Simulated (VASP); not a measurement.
Wanted: the native input for a VASP 6.6.1 run.

```
Task                   : single point
Functional             : PBE
Dispersion             : D4
Potentials or basis    : VASP PAW PBE potentials, release 64 (Y_sv)
Cutoff                 : 400 eV
k mesh                 : 12 × 12 × 1
Occupations            : methfessel-paxton, width 0.1 eV
Spin                   : no spin polarisation
Dipole correction      : yes
Further INCAR settings : ALGO = Normal; EDIFF = 1e-06; NBANDS = 24; NELMDL = -8
```

The structure of Y lies in POSCAR:

```
Y
1.0
    3.5655719658      0.0000000000      0.0000000000
   -1.7827859829      3.0878759014      0.0000000000
    0.0000000000      0.0000000000     23.9431769726
Y
3
Direct
    0.6666666667      0.3333333333      0.2923588632
    0.3333333333      0.6666666667      0.4087451398
    0.6666666667      0.3333333333      0.5280844569
```

The input as run:

INCAR

```
PREC = Accurate
ENCUT = 400
EDIFF = 1E-6
ISMEAR = 1
SIGMA = 0.1
LREAL = False
LASPH = True
NELM = 120
ALGO = Normal
ISIF = 2
LWAVE = False
LCHARG = False
LDIPOL = True
IDIPOL = 3
DIPOL = 0.5 0.5 0.410
GGA = PE
IVDW = 13
NBANDS = 24
GGA_COMPAT = False
NELMDL = -8
```

KPOINTS

```
regular mesh
0
Gamma
  12 12 1
```

Potentials or basis: VASP PAW PBE potentials, release 64 (Y_sv).

Launch:

```bash
$ cat potpaw_PBE.64/Y_sv/POTCAR > POTCAR
$ mpirun -np 1 vasp_std > vasp.out
```

It gave:

The largest force is 0.143 eV/Å, the band gap on the k mesh is zero (an odd number of electrons rules out a gap without spin polarisation) and the dispersion energy per atom is -0.181 eV.

Run time: 3 min on 1 thread of Intel(R) Xeon(R) Processor (Emerald Rapids), on a shared host, peak memory 0.31 GiB.
